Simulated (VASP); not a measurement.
The system is Be3TeSe2.

```
Be Te Se
1.0
     2.68535   -4.51832    0.00000
     2.68535    4.51832    0.00000
     0.00000    0.00000    4.23664
Be Te Se
3 1 2
Direct
  0.16240 0.83760 0.00000
  0.83760 0.16240 0.00000
  0.00000 0.00000 0.50000
  0.50000 0.50000 0.00000
  0.00000 0.50000 0.50000
  0.50000 0.00000 0.50000
```

The cell was generated, and may not be a known phase.

```yaml
Program: VASP 6.6.1
Task: relaxation of cell and atoms
Functional: PBE
Potentials_or_basis: VASP PAW PBE potentials, release 64 (Be, Te, Se)
Cutoff: 600 eV
k_mesh: 3 × 3 × 3
Occupations: gaussian, width 0.15 eV
Spin: no spin polarisation
```

At the start: pressure 0.3 GPa; volume 17.13 Å³/atom.

Question: How do energy, volume and symmetry change on relaxing?

Answer: Over 10 steps the energy falls by 381.2 meV/atom and the volume is 16.86 Å³/atom (-1.6 %); space group Cmmm (No. 65, to 0.1 Å) before and after.

Step by step:
```
step  energy change (eV)  largest force (eV/Å)  pressure (GPa)  volume (Å³)
   1              0.0000                0.4356            0.28       102.81
   2             -0.6258                0.6255           -2.15       103.05
   3             -1.8554                0.1210           -1.60       101.45
   4             -0.0954                3.3721           15.93        89.68
   5             -2.1193                0.3412            1.45        99.06
   6             -2.2455                0.2584           -1.30       103.30
   7             -2.2456                0.2632           -1.20       103.11
   8             -2.2787                0.0746            0.83        99.92
   9             -2.2788                0.0819            0.72       100.07
  10             -2.2874                0.0122           -0.23       101.15
```

Final structure:
```xyz
6
Lattice="3.5523 -3.6674 0.0000 3.5523 3.6674 0.0000 0.0000 0.0000 3.8823" Properties=species:S:1:pos:R:3 pbc="T T T"
Be    3.5523    2.5028    0.0000
Be    3.5523   -2.5028    3.8823
Be    3.5523    3.6674    1.9411
Te    3.5523    0.0000    3.8823
Se    1.7762    1.8337    1.9411
Se    5.3285    1.8337    1.9411
```

Caveat: the k points lie up to 0.54 Å⁻¹ apart in the final cell, too coarse for converged energies and pressures of a metal.

Timing: the PBE cell relaxation behind this (6 atoms in its input) took 1.7 min of wall time on one MPI rank of Intel Xeon 6975P-C (Granite Rapids). The command was `mpirun -np 1 vasp_std > vasp.out`. The host was shared with other jobs, which can slow a run.
